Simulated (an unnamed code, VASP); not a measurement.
Two plane-wave programs on Cu

The input INCAR:

```
SYSTEM = Cu
ALGO     = Normal         ! electronic algorithm
EDIFF    = 1E-6           ! SCF threshold, eV
ENCUT    = 820            ! plane-wave cutoff, eV
GGA      = PE             ! functional
GGA_COMPAT= .False.      
ISIF     = 2              ! what is computed and relaxed
ISMEAR   = 0              ! smearing method
LASPH    = .True.         ! aspherical terms in the spheres
LCHARG   = .False.        ! write CHGCAR
LREAL    = .False.        ! projectors in reciprocal space
LWAVE    = .False.        ! write WAVECAR
NBANDS   = 16             ! bands
NELM     = 120            ! most SCF steps
PREC     = Accurate       ! precision mode
SIGMA    = 0.15           ! smearing width, eV
```

The input KPOINTS:

```
k-points
0
Gamma
  24 24 24
  0 0 0
```

Contents of POSCAR:

```
Cu
1.0
    0.0000000000      1.9063040834      1.9063040834
    1.9063040834      0.0000000000      1.9063040834
    1.9063040834      1.9063040834      0.0000000000
Cu
1
Direct
    0.0000000000      0.0000000000      0.0000000000
```

Input for the unnamed code:

```yaml
crystal:
  lattice:
    - [0.0, 1.9063040834, 1.9063040834]
    - [1.9063040834, 0.0, 1.9063040834]
    - [1.9063040834, 1.9063040834, 0.0]
  atoms:
    - { symbol: Cu, position: [0.0, 0.0, 0.0] }
basis:
  ecutwfc: 520.0
kpoints:
  mp_grid: { grid: [24, 24, 24] }
hamiltonian:
  xc: pbe
  pseudopotentials: { kind: paw, paw: { folder: soft_1 } }
scf:
  occupations: { method: gaussian, width: 0.15 }
output:
  forces: true
  stress: true
  eigenvalues: true
```

Alike in both runs: task single point; functional PBE; k mesh 24 × 24 × 24; occupations gaussian, width 0.15 eV; no spin polarisation.

|  | VASP | unnamed code |
| --- | --- | --- |
| version | VASP 6.6.1 | unnamed code |
| potentials or method | VASP PAW PBE potentials, release 64 (Cu_sv_GW) | scalar-relativistic, plane waves, PAW |
| plane-wave cutoff (eV) | 820 | 520 |
| valence electrons in the cell | 19 | 19 |

The unnamed code gave:

| Property | Result |
| --- | --- |
| gap on the k mesh at the Fermi level (eV) | none |
| pressure (GPa) | -14.4 |

Problem. Estimate VASP's values.

Solution. gap on the k mesh at the Fermi level (eV): none; pressure (GPa): -14.6.

A gap of «none» marks a metal or a gap that the smearing closes.

Run times:

|  | unnamed code | VASP |
| --- | --- | --- |
| wall time | 13 s | not given |
| run on | 1 thread | 1 core |
| processor | Arm Neoverse N1 | Intel Xeon Platinum 8488C (Sapphire Rapids) |
| launch command | `dft run input.yaml --threads 1 --pin off --max-ram 2048MiB --backend cpu --events-out ev --progress --plain --runs-dir out` | `mpirun -np 1 vasp_std > vasp.out` |

Each time is that of a single run on a host shared with other jobs, which can slow it. A run may also have computed things that aren't shown. The unnamed code was a development build. These times show the scale of the cost.
